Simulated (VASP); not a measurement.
Set up this calculation in VASP 6.6.1, as the native input.

* Task: single point
* Functional: PBE
* Potentials or basis: VASP PAW PBE potentials, release 64 (Cu, O)
* Cutoff: 520 eV
* k mesh: 6 × 6 × 6
* Occupations: gaussian, width 0.1 eV
* Spin: no spin polarisation
* Dipole correction: no
* Further INCAR settings: ALGO = Normal; EDIFF = 1e-06; NBANDS = 30

The structure of Cu3O2 lies in POSCAR:

```
Cu3O2
1.0
    1.4551980404      0.8401589804      6.9715463917
   -1.4551980404      0.8401589804      6.9715463917
    0.0000000000     -1.6803179607      6.9715463917
Cu O
3 2
Direct
    0.0000000000      0.0000000000      0.0000000000
    0.2109808641      0.2109808641      0.2109808641
    0.7890191359      0.7890191359      0.7890191359
    0.3931954678      0.3931954678      0.3931954678
    0.6068045322      0.6068045322      0.6068045322
```

One way to write it, as run:

INCAR

```
SYSTEM = Cu3O2
PREC = Accurate ; ENCUT = 520
EDIFF = 1E-6 ; ISMEAR = 0
SIGMA = 0.1 ; LREAL = .FALSE.
LASPH = .TRUE. ; NELM = 60
ALGO = Normal ; ISIF = 2
LWAVE = .FALSE. ; LCHARG = .FALSE.
GGA = PE ; NBANDS = 30
```

KPOINTS

```
regular mesh
0
G
  6 6 6
  0 0 0
```

Potentials or basis: VASP PAW PBE potentials, release 64 (Cu, O).

The run is started by

```sh
$ cat potpaw_PBE.64/Cu/POTCAR potpaw_PBE.64/O/POTCAR > POTCAR
$ mpirun -np 1 vasp_std > vasp.out
```

Results of the run:

The pressure is 0.4 GPa and the largest force is 0.025 eV/Å. The band gap on the k mesh is zero (an odd number of electrons rules out a gap without spin polarisation).

Caveat: the k points lie up to 0.42 Å⁻¹ apart, too coarse for converged energies and pressures of a metal.

Wall time 3.1 min on 1 thread of Intel(R) Xeon(R) 6975P-C (Granite Rapids), on a shared host, peak memory 0.4 GiB.
